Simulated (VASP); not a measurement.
# Ti3Al5 (P4/mmm) in VASP: a series of runs, part 2 of 2

VASP 6.6.1.

## Step 3: Single point, PBEsol (14.23 Å³/atom)

This run uses another cell than the first one, of 14.23 Å³/atom.

The input, INCAR:

```
SYSTEM = Ti3Al5
ALGO     = Fast           ! electronic algorithm
EDIFF    = 1E-6           ! SCF threshold, eV
ENCUT    = 520            ! plane-wave cutoff, eV
GGA      = PS             ! functional
ISIF     = 2              ! what is computed and relaxed
ISMEAR   = 0              ! smearing method
LASPH    = .TRUE.         ! aspherical terms in the spheres
LCHARG   = .FALSE.        ! write CHGCAR
LREAL    = .FALSE.        ! projectors in reciprocal space
LWAVE    = .FALSE.        ! write WAVECAR
NBANDS   = 36             ! bands
NELM     = 80             ! most SCF steps
PREC     = Accurate       ! precision mode
SIGMA    = 0.1            ! smearing width, eV
```

The input, KPOINTS:

```
k-points
0
G
  10 10 4
  0 0 0
```

The input, POSCAR:

```
Ti3Al5
1.0
    3.7635628515      0.0000000000      0.0000000000
    0.0000000000      3.7635628515      0.0000000000
    0.0000000000      0.0000000000      8.0382018595
Ti Al
3 5
Direct
    0.0000000000      0.0000000000      0.5000000000
    0.5000000000      0.5000000000      0.0000000000
    0.5000000000      0.5000000000      0.5000000000
    0.0000000000      0.5000000000      0.2507971518
    0.0000000000      0.5000000000      0.7492028482
    0.5000000000      0.0000000000      0.2507971518
    0.5000000000      0.0000000000      0.7492028482
    0.0000000000      0.0000000000      0.0000000000
```

Potentials or basis: VASP PAW PBE potentials, release 64 (Ti_sv, Al).

Started as:

```console
$ cat potpaw_PBE.64/Ti_sv/POTCAR potpaw_PBE.64/Al/POTCAR > POTCAR
$ mpirun -np 1 vasp_std > vasp.out
```

OUTCAR:

```text
SYSTEM = Ti3Al5
   EDIFF = 1E-6
   ENCUT = 520
   GGA = PS
   ISIF = 2
   ISMEAR = 0
   LASPH = .TRUE.
   LREAL = .FALSE.
   NELM = 80
   PREC = Accurate

 ion  position               nearest neighbor table
   1  0.000  0.000  0.500-   3 2.66   3 2.66   3 2.66   3 2.66   7 2.75   4 2.75   4 2.75   5 2.75
                             5 2.75   6 2.75   7 2.75   6 2.75
   2  0.500  0.500  0.000-   8 2.66   8 2.66   8 2.66   8 2.66   4 2.76   6 2.76   7 2.76   5 2.76
                             4 2.76   5 2.76   6 2.76   7 2.76
   3  0.500  0.500  0.500-   1 2.66   1 2.66   1 2.66   1 2.66   7 2.75   4 2.75   6 2.75   7 2.75
                             5 2.75   4 2.75   5 2.75   6 2.75
   4  0.000  0.500  0.251-   6 2.66   6 2.66   6 2.66   6 2.66   3 2.75   3 2.75   1 2.75   1 2.75
                             2 2.76   2 2.76   8 2.76   8 2.76
   5  0.000  0.500  0.749-   7 2.66   7 2.66   7 2.66   7 2.66   3 2.75   3 2.75   1 2.75   1 2.75
                             2 2.76   2 2.76   8 2.76   8 2.76
   6  0.500  0.000  0.251-   4 2.66   4 2.66   4 2.66   4 2.66   3 2.75   1 2.75   1 2.75   3 2.75
                             2 2.76   2 2.76   8 2.76   8 2.76
   7  0.500  0.000  0.749-   5 2.66   5 2.66   5 2.66   5 2.66   3 2.75   1 2.75   1 2.75   3 2.75
                             2 2.76   2 2.76   8 2.76   8 2.76
   8  0.000  0.000  0.000-   2 2.66   2 2.66   2 2.66   2 2.66   7 2.76   4 2.76   4 2.76   5 2.76
[... 1141 lines left out ...]
     36      13.4013      0.00000

 [... further k-points ...]

------------------------ aborting loop because EDIFF is reached ----------------------------------------

  FORCE on cell =-STRESS in cart. coord.  units (eV):
  Direction    XX          YY          ZZ          XY          YZ          ZX
  --------------------------------------------------------------------------------------
  -------------------------------------------------------------------------------------
  Total        9.2610778      9.2610778      9.2641657      0.0000000      0.0000000      0.0000000
  in kB      130.3211370    130.3211370    130.3645897      0.0000000      0.0000000      0.0000000
  external PRESSURE =     130.3356212 kB  Pullay stress =       0.0000000 kB

 VOLUME and BASIS-vectors are now :
 -----------------------------------------------------------------------------
  energy-cutoff  :      520.00
  volume of cell :      113.86
      direct lattice vectors                 reciprocal lattice vectors
     3.763562852  0.000000000  0.000000000     0.265705673  0.000000000  0.000000000
     0.000000000  3.763562852  0.000000000     0.000000000  0.265705673  0.000000000
     0.000000000  0.000000000  8.038201860     0.000000000  0.000000000  0.124405933

 POSITION                                       TOTAL-FORCE (eV/Angst)
 -----------------------------------------------------------------------------------
      0.00000      0.00000      4.01910         0.000000      0.000000      0.000000
      1.88178      1.88178      0.00000         0.000000      0.000000      0.000000
      1.88178      1.88178      4.01910         0.000000      0.000000      0.000000
      0.00000      1.88178      2.01596         0.000000     -0.000000      0.001699
      0.00000      1.88178      6.02224         0.000000      0.000000     -0.001699
      1.88178      0.00000      2.01596         0.000000      0.000000      0.001699
      1.88178      0.00000      6.02224        -0.000000      0.000000     -0.001699
      0.00000      0.00000      0.00000         0.000000      0.000000      0.000000
 -----------------------------------------------------------------------------------
    total drift:                                0.000000      0.000000      0.000000

  FREE ENERGIE OF THE ION-ELECTRON SYSTEM (eV)
  ---------------------------------------------------
  free  energy   TOTEN  =       -48.2859624118 eV

  energy  without entropy=      -48.2609174964  energy(sigma->0) =      -48.27343995
```

Wall time 6.5 min (1 thread of AMD EPYC 9R45 (Zen 5), shared host); peak memory 0.31 GiB.

Results:

- Free energy: -48.2860 eV
- Pressure: 13.0 GPa
- Band gap on the k mesh: zero (an odd number of electrons rules out a gap without spin polarisation)

Caveat: the cell stands under pressure; the PAW data sets were made with another functional, which shifts forces and pressure a little.

## Step 4: Single point, PBEsol

This run uses another cell than the first one, of 15.64 Å³/atom.

The input, INCAR:

```
SYSTEM = Ti3Al5
  PREC = Accurate
  ENCUT = 520
  EDIFF = 1E-7
  ISMEAR = 0
  SIGMA = 0.15
  LREAL = .FALSE.
  LASPH = .TRUE.
  NELM = 60
  ALGO = Fast
  ISIF = 2
  LWAVE = .FALSE.
  LCHARG = .FALSE.
  GGA = PS
  NBANDS = 36
```

The input, KPOINTS:

```
Automatic mesh
0
G
  10 10 4
  0 0 0
```

The input, POSCAR:

```
Ti3Al5
1.0
    3.8832951173      0.0000000000      0.0000000000
    0.0000000000      3.8832951173      0.0000000000
    0.0000000000      0.0000000000      8.2968849630
Ti Al
3 5
Direct
    0.0000000000      0.0000000000      0.5000000000
    0.5000000000      0.5000000000      0.0000000000
    0.5000000000      0.5000000000      0.5000000000
    0.0000000000      0.5000000000      0.2523516165
    0.0000000000      0.5000000000      0.7476483835
    0.5000000000      0.0000000000      0.2523516165
    0.5000000000      0.0000000000      0.7476483835
    0.0000000000      0.0000000000      0.0000000000
```

Started as:

```console
$ cat potpaw_PBE.64/Ti_sv/POTCAR potpaw_PBE.64/Al/POTCAR > POTCAR
$ mpirun -np 1 vasp_std > vasp.out
```

It took 27 min on 1 thread of Oxide Virtual Turin-like, shared host; peak memory 0.34 GiB.

The run converged. Its results:

- Free energy: -48.7332 eV
- Pressure: 0.1 GPa
- Band gap on the k mesh: zero (an odd number of electrons rules out a gap without spin polarisation)

Stress tensor (GPa, compression positive):
```
 0.12  0.00  0.00
 0.00  0.12  0.00
 0.00  0.00 -0.07
```

Levels at points of the mesh, in eV from the Fermi level:
```
           k point  band 22  band 23  band 24  band 25  band 26  band 27  band 28  band 29
(0.00, 0.00, 0.00)    -0.93    -0.93    -0.82    -0.18     0.18     0.18     0.67     0.99
(0.50, 0.00, 0.00)    -0.56    -0.46    -0.45     0.06     0.29     0.42     0.80     1.02
(0.50, 0.50, 0.00)    -1.94    -1.94    -1.49    -1.49    -0.83    -0.14     0.90     1.44
(0.00, 0.00, 0.50)    -1.16    -0.82    -0.46    -0.09     0.40     0.65     0.65     0.67
(0.50, 0.00, 0.50)    -0.31    -0.24    -0.13    -0.05     0.22     0.40     0.55     0.82
(0.50, 0.50, 0.50)    -2.43    -1.07    -1.06    -1.06    -0.79    -0.48     1.32     1.41
```

Caveat: the PAW data sets were made with another functional, which shifts forces and pressure a little.

## Step 5: Summary

| cell | smearing | further INCAR settings | gap on the mesh (eV) | pressure (GPa) |
| --- | --- | --- | --- | --- |
| a = 3.722, b = 3.722, c = 7.948 Å, 8 atoms, atomic positions A | gaussian 0.1 eV | ALGO = Fast; EDIFF = 1e-06; NBANDS = 36 | none | 19.0 |
| a = 3.764, b = 3.764, c = 8.038 Å, 8 atoms, atomic positions B | gaussian 0.1 eV | ALGO = Fast; EDIFF = 1e-06; NBANDS = 36 | none | 13.0 |
| a = 3.883, b = 3.883, c = 8.297 Å, 8 atoms, atomic positions C | gaussian 0.15 eV | ALGO = Fast; EDIFF = 1e-07; NBANDS = 36 | none | 0.1 |

Alike in all rows: task single point; level PBEsol; potentials or basis VASP PAW PBE potentials, release 64 (Ti_sv, Al); no spin polarisation; k mesh 10 × 10 × 4; cutoff (eV) 520.

Caveats: the PAW data sets were made with another functional, which shifts forces and pressure a little; the cell stands under pressure (at least some runs).

Absolute energies hang on the potentials; compare differences alone.
